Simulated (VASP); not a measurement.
## AlAs: single point with RPBE+D4

The system is AlAs.

```
As Al
1.0
     0.00000    2.86765    2.86765
     2.86765    0.00000    2.86765
     2.86765    2.86765    0.00000
As Al
1 1
Direct
  0.75000 0.75000 0.75000
  0.00000 0.00000 0.00000
```

- Program: VASP 6.6.1
- Task: single point
- Functional: RPBE
- Dispersion: D4
- Potentials or basis: VASP PAW PBE potentials, release 64 (As, Al)
- Cutoff: 500 eV
- k mesh: 8 × 8 × 8
- Occupations: fermi-dirac, width 0.05 eV
- Spin: no spin polarisation

The pressure is -3.5 GPa, the band gap on the k mesh is 1.58 eV, indirect (least direct gap 1.89 eV) and the dispersion energy per atom is -0.600 eV.

Levels at points of the mesh, in eV from the valence-band top:
```
           k point  band 1  band 2  band 3  band 4  band 5  band 6  band 7  band 8  band 9
(0.00, 0.00, 0.00)  -11.61    0.00    0.00    0.00    1.89    4.25    4.25    4.25    8.88
(0.50, 0.00, 0.00)  -10.28   -5.37   -0.80   -0.80    2.10    4.68    4.68    7.81   11.04
(0.50, 0.50, 0.00)   -9.77   -5.27   -2.08   -2.08    1.58    2.37   10.10   10.10   11.49
```

Run time: 39 s on 1 thread of AMD EPYC 7R13, with other jobs on the host, peak memory 0.14 GiB.

Caveat: the PAW data sets were made with another functional, which shifts forces and pressure a little. A k mesh can miss the band edges.
